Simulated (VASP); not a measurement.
# ZnO (P6_3mc) in VASP: notebook

ZnO is run at these levels: PBE; tasks: single point.

Program: VASP 6.6.1. These are calculated values, not measurements. Logs are shortened: lines on timing, memory, paths and dates and some standing lists are left out, and cuts for length are marked.

## 1. The cell of the first run

Symmetry: P6_3mc, No. 186, hexagonal system. The conventional cell has a = 3.279 Å, b = 3.279 Å, c = 5.294 Å, α = 90.00°, β = 90.00°, γ = 120.00°. Within 2.6 Å of Zn (site symmetry 3m) lie 4 O at 2.00 to 2.01 Å. Within 2.6 Å of O (site symmetry 3m) lie 4 Zn at 2.00 to 2.01 Å.

## 2. Single point, PBE

The input, INCAR:

```
PREC = Accurate
ENCUT = 600
EDIFF = 1E-6
ISMEAR = 0
SIGMA = 0.02
LREAL = False
LASPH = True
NELM = 120
ALGO = Normal
ISIF = 2
LWAVE = False
LCHARG = False
GGA = PE
NBANDS = 26
GGA_COMPAT = False
```

The input, KPOINTS:

```
Automatic mesh
0
Gamma
  9 9 6
```

The input, POSCAR:

```
ZnO
1.0
    3.2792947265      0.0000000000      0.0000000000
   -1.6396473632      2.8399525396      0.0000000000
    0.0000000000      0.0000000000      5.2935215804
Zn O
2 2
Direct
    0.3333333333      0.6666666667     -0.0005360325
    0.6666666667      0.3333333333      0.4994639675
    0.3333333333      0.6666666667      0.3785360325
    0.6666666667      0.3333333333      0.8785360325
```

Potentials or basis: VASP PAW PBE potentials, release 64 (Zn, O).

Command:

```bash
$ cat potpaw_PBE.64/Zn/POTCAR potpaw_PBE.64/O/POTCAR > POTCAR
$ mpirun -np 1 vasp_std > vasp.out
```

OUTCAR:

```text
PREC = Accurate
   ENCUT = 600
   EDIFF = 1E-6
   ISMEAR = 0
   LREAL = False
   LASPH = True
   NELM = 120
   ISIF = 2
   GGA = PE

 ion  position               nearest neighbor table
   1  0.333  0.667  0.999-   4 2.00   4 2.00   4 2.00   3 2.01
   2  0.667  0.333  0.499-   3 2.00   3 2.00   3 2.00   4 2.01
   3  0.333  0.667  0.379-   2 2.00   2 2.00   2 2.00   1 2.01
   4  0.667  0.333  0.879-   1 2.00   1 2.00   1 2.00   2 2.01

  LATTYP: Found a hexagonal cell.
 ALAT       =     3.2792947265
 C/A-ratio  =     1.6142256253

  Lattice vectors:

 A1 = (   3.2792947265,   0.0000000000,   0.0000000000)
 A2 = (  -1.6396473632,   2.8399525396,   0.0000000000)
 A3 = (   0.0000000000,   0.0000000000,   5.2935215804)

Analysis of symmetry for initial positions (statically):
=====================================================================
 Subroutine PRICEL returns:
 Original cell was already a primitive cell.

 Routine SETGRP: Setting up the symmetry group for a
 hexagonal supercell.

 Subroutine GETGRP returns: Found 12 space group operations
 (whereof  6 operations were pure point group operations)
 out of a pool of 24 trial point group operations.

The static configuration has the point symmetry C_3v.
 The point group associated with its full space group is C_6v.

Analysis of symmetry for dynamics (positions and initial velocities):
=====================================================================
 Subroutine PRICEL returns:
 Original cell was already a primitive cell.

 Routine SETGRP: Setting up the symmetry group for a
 hexagonal supercell.

 Subroutine GETGRP returns: Found 12 space group operations
 (whereof  6 operations were pure point group operations)
 out of a pool of 24 trial point group operations.

The dynamic configuration has the point symmetry C_3v.
 The point group associated with its full space group is C_6v.

 Subroutine INISYM returns: Found 12 space group operations
 (whereof  6 operations are pure point group operations),
 and found     1 'primitive' translations

----------------------------------------------------------------------------------------

                                     Primitive cell

  volume of cell :      49.2988

  direct lattice vectors                    reciprocal lattice vectors
     3.279294726  0.000000000  0.000000000     0.304943618  0.176059280  0.000000000
    -1.639647363  2.839952540  0.000000000     0.000000000  0.352118560  0.000000000
     0.000000000  0.000000000  5.293521580     0.000000000  0.000000000  0.188910158

  length of vectors
     3.279294726  3.279294726  5.293521580     0.352118560  0.352118560  0.188910158

  position of ions in fractional coordinates (direct lattice)
     0.333333333  0.666666667  0.999463967
     0.666666667  0.333333333  0.499463967
     0.333333333  0.666666667  0.378536033
     0.666666667  0.333333333  0.878536033

  ion indices of the primitive-cell ions
   primitive index   ion index
                 1           1
                 2           2
                 3           3
                 4           4

----------------------------------------------------------------------------------------

 KPOINTS: Automatic mesh

Automatic generation of k-mesh.
 Grid dimensions read from file:
 generate k-points for:    9    9    6

 Generating k-lattice:

  Cartesian coordinates                     Fractional coordinates (reciprocal lattice)
     0.033882624  0.019562142  0.000000000     0.111111111  0.000000000  0.000000000
     0.000000000  0.039124284  0.000000000     0.000000000  0.111111111  0.000000000
     0.000000000  0.000000000  0.031485026     0.000000000  0.000000000  0.166666667

  Length of vectors
     0.039124284  0.039124284  0.031485026

  Shift w.r.t. Gamma in fractional coordinates (k-lattice)
     0.000000000  0.000000000  0.000000000

 Subroutine IBZKPT returns following result:
 ===========================================

 Found     48 irreducible k-points:

 Following reciprocal coordinates:
            Coordinates               Weight
  0.000000  0.000000  0.000000      1.000000
  0.111111 -0.000000  0.000000      6.000000
  0.222222  0.000000  0.000000      6.000000
  0.333333 -0.000000  0.000000      6.000000
  0.444444  0.000000  0.000000      6.000000
  0.111111  0.111111  0.000000      6.000000
[... 16 lines left out ...]
  0.333333  0.222222  0.166667     24.000000
  0.333333  0.333333  0.166667      4.000000
 [... further k-points ...]
   k-points           NKPTS =     48   k-points in BZ     NKDIM =     48   number of bands    NBANDS=     26
   number of dos      NEDOS =    301   number of ions     NIONS =      4
   total plane-waves  NPLWV =  32928
   dimension x,y,z NGX =    28 NGY =   28 NGZ =   42
   dimension x,y,z NGXF=    56 NGYF=   56 NGZF=   84
   ions per type =               2   2
   NGX,Y,Z   is equivalent  to a cutoff of  14.19, 14.19, 13.19 a.u.
   NGXF,Y,Z  is equivalent  to a cutoff of  28.39, 28.39, 26.38 a.u.
 SYSTEM =  unknown system
   PREC   = accura    normal or accurate (medium, high low for compatibility)
   ISTART =      0    job   : 0-new  1-cont  2-samecut
   ICHARG =      2    charge: 1-file 2-atom 10-const
   ISPIN  =      1    spin polarized calculation?
   LNONCOLLINEAR =      F non collinear calculations
   LSORBIT =      F    spin-orbit coupling
   LASPH  =      T    aspherical Exc in radial PAW
   ENCUT  =  600.0 eV  44.10 Ry    6.64 a.u.   6.55  6.55 10.57*2*pi/ulx,y,z
   NELM   =    120;   NELMIN=  2; NELMDL= -5     # of ELM steps
   EDIFF  = 0.1E-05   stopping-criterion for ELM
   LREAL  =      F    real-space projection
   EDIFFG = 0.1E-04   stopping-criterion for IOM
   NSW    =      0    number of steps for IOM
   IBRION =     -1    ionic relax: 0-MD 1-quasi-New 2-CG
   NFREE  =      0    steps in history (QN), initial steepest desc. (CG)
   ISIF   =      2    stress and relaxation
   ISYM   =      2    0-nonsym 1-usesym 2-fastsym
   POTIM  = 0.5000    time-step for ionic-motion
   TEBEG  =    0.0;   TEEND  =   0.0 temperature during run
   PSTRESS=    0.0 pullay stress
   NELECT =      36.0000    total number of electrons
   NUPDOWN=      -1.0000    fix difference up-down
   EMIN   =  10.00;   EMAX   =-10.00  energy-range for DOS
   EFERMI =   0.00;   METHOD = LEGACY
   ISMEAR =     0;   SIGMA  =   0.02  broadening in eV -4-tet -1-fermi 0-gaus
   EFERMI_NEDOS =   21; number of points for ismear=-14 and -15
   IALGO  =     38    algorithm
   IMIX   =      4    mixing-type and parameters
     AMIX     =   0.40;   BMIX     =  1.00
     AMIX_MAG =   1.60;   BMIX_MAG =  1.00
  volume/ion in A,a.u.               =      12.32        83.17
  Fermi-wavevector in a.u.,A,eV,Ry     =   1.474224  2.785880 29.570052  2.173338
  Thomas-Fermi vector in A             =   2.589022
   LORBIT       =      0    0 simple, 1 ext, 2 COOP (PROOUT), +10 PAW based schemes
   GGA     = PE    functional components
   LHFCALC =     F    Hartree Fock is set to
   AEXX    =    0.0000 exact exchange contribution
   IVDW    =     0    specifies the selected vdW correction
   LEPSILON=     F    determine dielectric tensor
   LRPA    =     F    only Hartree local field effects (RPA)
 non-spin polarized calculation
 Gauss-broadening in eV      SIGMA  =   0.02
  energy-cutoff  :      600.00
  volume of cell :       49.30
 maximum number of plane-waves:      1677
 NGX is ok and might be reduce to    28

 number of electron      36.0000014 magnetization

 Free energy of the ion-electron system (eV)
  ---------------------------------------------------
  ext. energy  EPLUGINS =         0.00000000
  ---------------------------------------------------
  free energy    TOTEN  =       -17.86447231 eV

  energy without entropy =      -17.86447231  energy(sigma->0) =      -17.86447231

 E-fermi :   1.0083     XC(G=0): -10.7255

 val. band max:        0.8943968891   @ k =   0.0000   0.0000   0.0000
 cond. band min:       1.6230070492   @ k =   0.0000   0.0000   0.0000
 fundamental gap:      0.7286101601
 Fermi energy:         1.0082977177

 k-point     1 :       0.0000    0.0000    0.0000
  band No.  band energies     occupation
      1     -16.9243      2.00000
      2     -16.2572      2.00000
      3      -4.6427      2.00000
      4      -4.6427      2.00000
      5      -4.6034      2.00000
      6      -4.4886      2.00000
[... 18 lines left out ...]
     25      14.8281      0.00000
     26      14.8281      0.00000

 k-point     2 :       0.1111   -0.0000    0.0000
  band No.  band energies     occupation
      1     -16.8613      2.00000
      2     -16.2292      2.00000
      3      -4.7098      2.00000
      4      -4.6059      2.00000
      5      -4.5650      2.00000
      6      -4.4712      2.00000
[... 18 lines left out ...]
     25      14.8010      0.00000
     26      14.9574      0.00000

 k-point     3 :       0.2222    0.0000    0.0000
  band No.  band energies     occupation
      1     -16.6936      2.00000
      2     -16.1621      2.00000
      3      -4.8388      2.00000
      4      -4.5442      2.00000
      5      -4.5200      2.00000
      6      -4.4101      2.00000
[... 18 lines left out ...]
     25      14.2253      0.00000
     26      14.9245      0.00000

 k-point     4 :       0.3333   -0.0000    0.0000
  band No.  band energies     occupation
      1     -16.4813      2.00000
      2     -16.0995      2.00000
      3      -4.9038      2.00000
      4      -4.5746      2.00000
      5      -4.4424      2.00000
      6      -4.2405      2.00000
[... 18 lines left out ...]
     25      14.1113      0.00000
     26      14.7503      0.00000

 k-point     5 :       0.4444    0.0000    0.0000
  band No.  band energies     occupation
      1     -16.3149      2.00000
      2     -16.0814      2.00000
      3      -4.8542      2.00000
      4      -4.6080      2.00000
      5      -4.4065      2.00000
      6      -4.0551      2.00000
[... 18 lines left out ...]
     25      13.9471      0.00000
     26      14.8503      0.00000

 k-point     6 :       0.1111    0.1111    0.0000
  band No.  band energies     occupation
      1     -16.7459      2.00000
      2     -16.1817      2.00000
      3      -4.7771      2.00000
      4      -4.5959      2.00000
      5      -4.5090      2.00000
      6      -4.4611      2.00000
[... 427 lines left out ...]
 k-point    21 :       0.4444    0.1111    0.1667
  band No.  band energies     occupation
      1     -16.2506      2.00000
      2     -16.0939      2.00000
      3      -4.8200      2.00000
      4      -4.6091      2.00000
      5      -4.4018      2.00000
      6      -4.0878      2.00000
[... 18 lines left out ...]
     25      13.5840      0.00000
     26      14.5486      0.00000

 k-point    22 :       0.2222    0.2222    0.1667
  band No.  band energies     occupation
      1     -16.3573      2.00000
      2     -16.0996      2.00000
      3      -4.7324      2.00000
      4      -4.6753      2.00000
      5      -4.3559      2.00000
      6      -4.2969      2.00000
[... 18 lines left out ...]
     25      12.6513      0.00000
     26      15.8288      0.00000

 k-point    23 :       0.3333    0.2222    0.1667
  band No.  band energies     occupation
      1     -16.2210      2.00000
      2     -16.0941      2.00000
      3      -4.6976      2.00000
      4      -4.4963      2.00000
      5      -4.3492      2.00000
      6      -4.1741      2.00000
[... 18 lines left out ...]
     25      13.4159      0.00000
     26      14.8322      0.00000

 k-point    24 :       0.3333    0.3333    0.1667
  band No.  band energies     occupation
      1     -16.1334      2.00000
      2     -16.1334      2.00000
      3      -4.6474      2.00000
      4      -4.3769      2.00000
      5      -4.3769      2.00000
      6      -4.0367      2.00000
[... 18 lines left out ...]
     25      14.1760      0.00000
     26      14.9449      0.00000

 [... further k-points ...]

------------------------ aborting loop because EDIFF is reached ----------------------------------------

  FORCE on cell =-STRESS in cart. coord.  units (eV):
  Direction    XX          YY          ZZ          XY          YZ          ZX
  --------------------------------------------------------------------------------------
  -------------------------------------------------------------------------------------
  Total        0.2319056      0.2319056      0.2207529      0.0000000      0.0000000      0.0000000
  in kB        7.5367749      7.5367749      7.1743221      0.0000000      0.0000000      0.0000000
  external PRESSURE =       7.4159573 kB  Pullay stress =       0.0000000 kB

 VOLUME and BASIS-vectors are now :
 -----------------------------------------------------------------------------
  energy-cutoff  :      600.00
  volume of cell :       49.30
      direct lattice vectors                 reciprocal lattice vectors
     3.279294726  0.000000000  0.000000000     0.304943618  0.176059280  0.000000000
    -1.639647363  2.839952540  0.000000000     0.000000000  0.352118560  0.000000000
     0.000000000  0.000000000  5.293521580     0.000000000  0.000000000  0.188910158

 POSITION                                       TOTAL-FORCE (eV/Angst)
 -----------------------------------------------------------------------------------
     -0.00000      1.89330      5.29068        -0.000000      0.000000      0.001429
      1.63965      0.94665      2.64392         0.000000     -0.000000      0.001429
     -0.00000      1.89330      2.00379         0.000000      0.000000     -0.001429
      1.63965      0.94665      4.65055        -0.000000      0.000000     -0.001429
 -----------------------------------------------------------------------------------
    total drift:                                0.000000      0.000001      0.001200

  FREE ENERGIE OF THE ION-ELECTRON SYSTEM (eV)
  ---------------------------------------------------
  free  energy   TOTEN  =       -17.8644723061 eV

  energy  without entropy=      -17.8644723061  energy(sigma->0) =      -17.86447231
```

Wall time 81 s (1 thread of Intel Xeon 8481C, shared host); peak memory 0.21 GiB.

Results:

* Free energy: -17.8645 eV
* Pressure: 0.7 GPa
* Band gap on the k mesh: 0.73 eV

Levels at points of the mesh, in eV from the valence-band top:
```
           k point  band 14  band 15  band 16  band 17  band 18  band 19  band 20  band 21  band 22  band 23
(0.00, 0.00, 0.00)    -0.75    -0.75    -0.08     0.00     0.00     0.73     5.09     8.07    12.73    12.73
(0.00, 0.00, 0.50)    -2.23    -0.37    -0.37    -0.37    -0.37     3.36     3.36     9.91     9.91    13.02
```

Caveat: semilocal functionals underestimate gaps, and a narrow one can read as zero.

## 3. Single point, PBE

The input, INCAR:

```
SYSTEM = ZnO
PREC     = Accurate       ! precision mode
ENCUT    = 600            ! plane-wave cutoff, eV
EDIFF    = 1E-6           ! SCF threshold, eV
ISMEAR   = 0              ! smearing method
SIGMA    = 0.02           ! smearing width, eV
LREAL    = .FALSE.        ! projectors in reciprocal space
LASPH    = .TRUE.         ! aspherical terms in the spheres
NELM     = 120            ! most SCF steps
ALGO     = Normal         ! electronic algorithm
ISIF     = 2              ! what is computed and relaxed
LWAVE    = .FALSE.        ! write WAVECAR
LCHARG   = .FALSE.        ! write CHGCAR
GGA      = PE             ! functional
NBANDS   = 26             ! bands
GGA_COMPAT= .FALSE.
```

The input, KPOINTS:

```
Automatic mesh
0
G
  9 9 6
  0 0 0
```

POSCAR is that of step 2.

Potentials or basis: VASP PAW PBE potentials, release 64 (Zn, O).

Command:

```bash
$ cat potpaw_PBE.64/Zn/POTCAR potpaw_PBE.64/O/POTCAR > POTCAR
$ mpirun -np 1 vasp_std > vasp.out
```

OUTCAR:

```text
SYSTEM = ZnO
   PREC = Accurate
   ENCUT = 600
   EDIFF = 1E-6
   ISMEAR = 0
   LREAL = .FALSE.
   LASPH = .TRUE.
   NELM = 120
   ISIF = 2
   GGA = PE

 ion  position               nearest neighbor table
   1  0.333  0.667  0.999-   4 2.00   4 2.00   4 2.00   3 2.01
   2  0.667  0.333  0.499-   3 2.00   3 2.00   3 2.00   4 2.01
   3  0.333  0.667  0.379-   2 2.00   2 2.00   2 2.00   1 2.01
   4  0.667  0.333  0.879-   1 2.00   1 2.00   1 2.00   2 2.01

  LATTYP: Found a hexagonal cell.
 ALAT       =     3.2792947265
 C/A-ratio  =     1.6142256253

  Lattice vectors:

 A1 = (   3.2792947265,   0.0000000000,   0.0000000000)
 A2 = (  -1.6396473632,   2.8399525396,   0.0000000000)
 A3 = (   0.0000000000,   0.0000000000,   5.2935215804)

Analysis of symmetry for initial positions (statically):
=====================================================================
 Subroutine PRICEL returns:
 Original cell was already a primitive cell.

 Routine SETGRP: Setting up the symmetry group for a
 hexagonal supercell.
[... 170 lines left out ...]
  free energy    TOTEN  =       -17.86447231 eV

  energy without entropy =      -17.86447231  energy(sigma->0) =      -17.86447231

 E-fermi :   1.0083     XC(G=0): -10.7255

 val. band max:        0.8943968891   @ k =   0.0000   0.0000   0.0000
 cond. band min:       1.6230070492   @ k =   0.0000   0.0000   0.0000
 fundamental gap:      0.7286101601
 Fermi energy:         1.0082977177

 k-point     1 :       0.0000    0.0000    0.0000
  band No.  band energies     occupation
      1     -16.9243      2.00000
      2     -16.2572      2.00000
      3      -4.6427      2.00000
      4      -4.6427      2.00000
      5      -4.6034      2.00000
      6      -4.4886      2.00000
[... 685 lines left out ...]
     25      14.1760      0.00000
     26      14.9449      0.00000

 [... further k-points ...]

------------------------ aborting loop because EDIFF is reached ----------------------------------------

  FORCE on cell =-STRESS in cart. coord.  units (eV):
  Direction    XX          YY          ZZ          XY          YZ          ZX
  --------------------------------------------------------------------------------------
  -------------------------------------------------------------------------------------
  Total        0.2319056      0.2319056      0.2207529      0.0000000      0.0000000      0.0000000
  in kB        7.5367749      7.5367749      7.1743221      0.0000000      0.0000000      0.0000000
  external PRESSURE =       7.4159573 kB  Pullay stress =       0.0000000 kB

 VOLUME and BASIS-vectors are now :
 -----------------------------------------------------------------------------
  energy-cutoff  :      600.00
  volume of cell :       49.30
      direct lattice vectors                 reciprocal lattice vectors
     3.279294726  0.000000000  0.000000000     0.304943618  0.176059280  0.000000000
    -1.639647363  2.839952540  0.000000000     0.000000000  0.352118560  0.000000000
     0.000000000  0.000000000  5.293521580     0.000000000  0.000000000  0.188910158

 POSITION                                       TOTAL-FORCE (eV/Angst)
 -----------------------------------------------------------------------------------
     -0.00000      1.89330      5.29068        -0.000000      0.000000      0.001429
      1.63965      0.94665      2.64392         0.000000     -0.000000      0.001429
     -0.00000      1.89330      2.00379         0.000000      0.000000     -0.001429
      1.63965      0.94665      4.65055        -0.000000      0.000000     -0.001429
 -----------------------------------------------------------------------------------
    total drift:                                0.000000      0.000001      0.001200

  FREE ENERGIE OF THE ION-ELECTRON SYSTEM (eV)
  ---------------------------------------------------
  free  energy   TOTEN  =       -17.8644723061 eV

  energy  without entropy=      -17.8644723061  energy(sigma->0) =      -17.86447231
```

stdout:

```text
POSCAR found type information on POSCAR ZnO
 POSCAR found :  2 types and       4 ions
 scaLAPACK will be used
 LDA part: xc-table for (Slater+PW92), standard interpolation
 POSCAR, INCAR and KPOINTS ok, starting setup
 FFT: planning ... GRIDC
 FFT: planning ... GRID_SOFT
 FFT: planning ... GRID
 WAVECAR not read
 entering main loop
```

Run time: 2 min. Hardware: 1 thread of Intel Xeon (Emerald Rapids), shared host; peak memory 0.21 GiB.

What came out:

* Free energy: -17.8645 eV
* Pressure: 0.7 GPa
* Band gap on the k mesh: 0.73 eV

Caveat: semilocal functionals underestimate gaps, and a narrow one can read as zero.
